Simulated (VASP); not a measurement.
Be2SeO4, 7 atoms in the cell. Symmetry: I422, No. 97, tetragonal system. Conventional cell: a = 6.169 Å, b = 6.169 Å, c = 4.930 Å, α = 90.00°, β = 90.00°, γ = 90.00°. Be (site symmetry 222) has 4 O at 1.93 Å and 2 Be at 2.47 Å within 2.6 Å. Se (site symmetry 422) has 8 O at 2.60 Å and 4 Be at 3.08 Å within 3.4 Å. Within 2.6 Å of O (site symmetry 2) lie 2 Be at 1.93 Å and 2 Se at 2.60 Å. The cell was generated, and may not be a known phase.

| Property | Result |
| --- | --- |
| Program | VASP 6.6.1 |
| Task | relaxation of cell and atoms |
| Functional | PBE |
| Potentials or basis | VASP PAW PBE potentials, release 64 (Be, Se, O) |
| Cutoff | 600 eV |
| k mesh | 3 × 3 × 3 |
| Occupations | gaussian, width 0.15 eV |
| Spin | no spin polarisation |
| Dipole correction | no |
| Further INCAR settings | ALGO = Normal; EDIFF = 1e-07; IBRION = 2; EDIFFG = -0.08; NSW = 36; ISIF = 3 |

Potentials or basis: VASP PAW PBE potentials, release 64 (Be, Se, O).

Launch:

```console
$ cat potpaw_PBE.64/Be/POTCAR potpaw_PBE.64/Se/POTCAR potpaw_PBE.64/O/POTCAR > POTCAR
$ mpirun -np 1 vasp_std > vasp.out
```

Hardware: 1 thread of Intel Xeon 8481C (shared host).

Estimate the wall time of this run.

Wall time 71 s on 1 thread of Intel Xeon 8481C, with other jobs on the host, peak memory 0.25 GiB. Counts: scf iterations 67, k points 6, ion steps 6.
